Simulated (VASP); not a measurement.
Set up this calculation in VASP 6.6.1, as the native input.

```yaml
Task: electric field gradients
Functional: PBE
Potentials_or_basis: VASP PAW PBE potentials, release 64 (Ti_sv)
Cutoff: 520 eV
k_mesh: 11 × 11 × 11
Occupations: fermi-dirac, width 0.05 eV
Spin: no spin polarisation
Dipole_correction: no
Further_INCAR_settings: ALGO = Normal; EDIFF = 1e-08; NBANDS = 19
```

The structure of Ti lies in POSCAR:

```
Ti
1.0
    0.0000000000      2.8395332550      2.8395332550
    2.8395332550      0.0000000000      2.8395332550
    2.8395332550      2.8395332550      0.0000000000
Ti
2
Direct
    0.0000000000      0.0000000000      0.0000000000
    0.2500000000      0.2500000000      0.2500000000
```

These files were run (other wordings do the same):

INCAR

```
PREC     = Accurate       # precision mode
ENCUT    = 520            # plane-wave cutoff, eV
EDIFF    = 1E-8           # SCF threshold, eV
ISMEAR   = -1             # smearing method
SIGMA    = 0.05           # smearing width, eV
LREAL    = F              # projectors in reciprocal space
LASPH    = T              # aspherical terms in the spheres
NELM     = 100            # most SCF steps
ALGO     = Normal         # electronic algorithm
ISIF     = 2              # what is computed and relaxed
LWAVE    = F              # write WAVECAR
LCHARG   = F              # write CHGCAR
GGA      = PE             # functional
LEFG     = T            
NBANDS   = 19             # bands
```

KPOINTS

```
Automatic mesh
0
Gamma
  11 11 11
```

Potentials or basis: VASP PAW PBE potentials, release 64 (Ti_sv).

Run with:

```sh
$ cat potpaw_PBE.64/Ti_sv/POTCAR > POTCAR
$ mpirun -np 1 vasp_std > vasp.out
```

Results of the run:

```
Pressure               : 0.0 GPa
Band gap on the k mesh : zero (band 12 reaches 5.40 eV, above the bottom of band 13 at 5.21 eV)
```

Caveat: without QUAD_EFG the Cq values of the log hold for a quadrupole moment of 1 mb, not for the nuclei.

It took 36 s on 1 thread of Intel(R) Xeon(R) Platinum 8488C (Sapphire Rapids), with other jobs on the host, peak memory 0.18 GiB.
